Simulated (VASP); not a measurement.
Wanted: the native input for a VASP 6.6.1 run.

```
Task                   : single point
Functional             : r2SCAN
Potentials or basis    : VASP PAW PBE potentials, release 64 (Hf_pv, O)
Cutoff                 : 520 eV
k mesh                 : 6 × 6 × 6
Occupations            : gaussian, width 0.05 eV
Spin                   : no spin polarisation
Dipole correction      : no
Further INCAR settings : ALGO = Normal; EDIFF = 1e-06; NBANDS = 56
```

HfO2:

```
CELL_PARAMETERS angstrom
4.95943 -0.14567 0.03976
0.14567 -4.85703 -0.08390
-0.03976 -0.08390 -4.99548
ATOMIC_POSITIONS crystal
Hf 0.49199 0.02433 0.51179
Hf 0.97635 0.51577 0.51636
Hf 0.99908 0.95897 0.03066
Hf 0.49016 0.48962 0.01839
O 0.29228 0.26849 0.26213
O 0.72012 0.72400 0.20388
O 0.78132 0.26383 0.75432
O 0.27280 0.78152 0.71832
O 0.71784 0.78241 0.72014
O 0.26909 0.24995 0.73495
O 0.27169 0.72805 0.24295
O 0.71729 0.21306 0.28611
```

This cell differs from its parent crystal: atoms moved at random and the cell strained at random.

These files were run (other wordings do the same):

POSCAR

```
HfO2
1.0
    4.9594338623     -0.1456661728      0.0397561588
    0.1456661728     -4.8570318298     -0.0838976772
   -0.0397561588     -0.0838976772     -4.9954764233
Hf O
4 8
Direct
    0.4919856444      1.0243278007      0.5117864467
   -0.0236526086      0.5157679919      0.5163594131
   -0.0009234754      0.9589688177      0.0306582727
    0.4901647224      0.4896157419      0.0183910287
    0.2922766732      0.2684941752      0.2621276151
    0.7201152108      0.7240044379      0.2038836692
    0.7813246559      0.2638317391      0.7543176812
    0.2727994357      0.7815202721      0.7183229298
    0.7178440370      0.7824074980      0.7201394691
    0.2690911938      0.2499492031      0.7349530984
    0.2716873169      0.7280529502      0.2429525967
    0.7172871940      0.2130593721      0.2861077793
```

INCAR.step1

```
SYSTEM = HfO2
ALGO = Normal
EDIFF = 1E-4
ENCUT = 520
GGA = PE
ISMEAR = 0
KPAR = 4
LASPH = .TRUE.
LCHARG = .FALSE.
LREAL = .FALSE.
LWAVE = .TRUE.
NBANDS = 56
NELM = 60
PREC = Accurate
SIGMA = 0.05
```

INCAR.step2

```
SYSTEM = HfO2
ALGO = Normal
EDIFF = 1E-6
ENCUT = 520
ISIF = 2
ISMEAR = 0
ISTART = 1
KPAR = 4
LASPH = .TRUE.
LCHARG = .FALSE.
LMIXTAU = .TRUE.
LREAL = .FALSE.
LWAVE = .FALSE.
METAGGA = R2SCAN
NBANDS = 56
NELM = 60
PREC = Accurate
SIGMA = 0.05
```

KPOINTS

```
k-points
0
G
  6 6 6
  0 0 0
```

Potentials or basis: VASP PAW PBE potentials, release 64 (Hf_pv, O).

Launch:

```bash
$ cat potpaw_PBE.64/Hf_pv/POTCAR potpaw_PBE.64/O/POTCAR > POTCAR
$ cp INCAR.step1 INCAR
$ mpirun -np 4 vasp_std > vasp.out
$ cp INCAR.step2 INCAR
$ mpirun -np 4 vasp_std > vasp.out
```

Results of the run:

The pressure is 40.4 GPa, the largest force is 9.565 eV/Å and the band gap on the k mesh is 3.24 eV.

Caveat: the cell differs from its parent crystal (atoms moved at random and the cell strained at random); the stress differs along the axes, from 33 to 48 GPa; the PAW data sets were made with another functional, which shifts forces and pressure a little; spin-orbit coupling is left out, which moves the levels of the heavy elements.

Run time: 20 min on 4 MPI ranks on Oxide Virtual Turin-like Processor, with other jobs on the host, peak memory 0.6 GiB a rank.
